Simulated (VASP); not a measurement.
Runs of VASP 6.6.1 on W. The structure is that of space group Im-3m (No. 229), or close to it. The cells are those of the table. 

```csv
level,cell,k mesh,cutoff (eV),gap on the mesh (eV),pressure (GPa)
r2SCAN,"a = 2.758 Å, angles 109.5°, 1 atom",18 × 18 × 18,550,none,(a)
PBE,"a = 2.782 Å, angles 109.5°, 1 atom",8 × 8 × 8,500,none,-7.1
r2SCAN,"a = 2.729 Å, angles 109.5°, 1 atom",18 × 18 × 18,550,none,6.9
r2SCAN,"a = 2.744 Å, angles 109.5°, 1 atom",18 × 18 × 18,550,none,1.2
PBE,"a = 2.758 Å, angles 109.5°, 1 atom",8 × 8 × 8,500,none,(b)
```

Alike in all rows: task single point; potentials or basis VASP PAW PBE potentials, release 64 (W_sv); no spin polarisation; smearing gaussian 0.05 eV.

Problem. Estimate the missing entries.

Solution. (a) -3.6; (b) 0.5.

Caveats: spin-orbit coupling is left out, which moves the levels of the heavy elements; the PAW data sets were made with another functional, which shifts forces and pressure a little (at least some runs); the cell stands under tension (at least some runs); the cell stands under pressure (at least some runs).

A k mesh can miss the band edges, and the runs leave out spin-orbit coupling on W.

A gap of «none» marks levels without a gap at the run's occupations.

Wall-clock times: PBE single point (2 runs), 4.4 to 9.9 s each; r2SCAN single point (3 runs), 1.9 to 3.2 min each. They ran on one MPI rank of Intel Xeon (Emerald Rapids) or Intel Xeon 8481C. Launch command: `mpirun -np 1 vasp_std > vasp.out`. This isn't a like-for-like benchmark. The hosts were shared, so the times are rough.
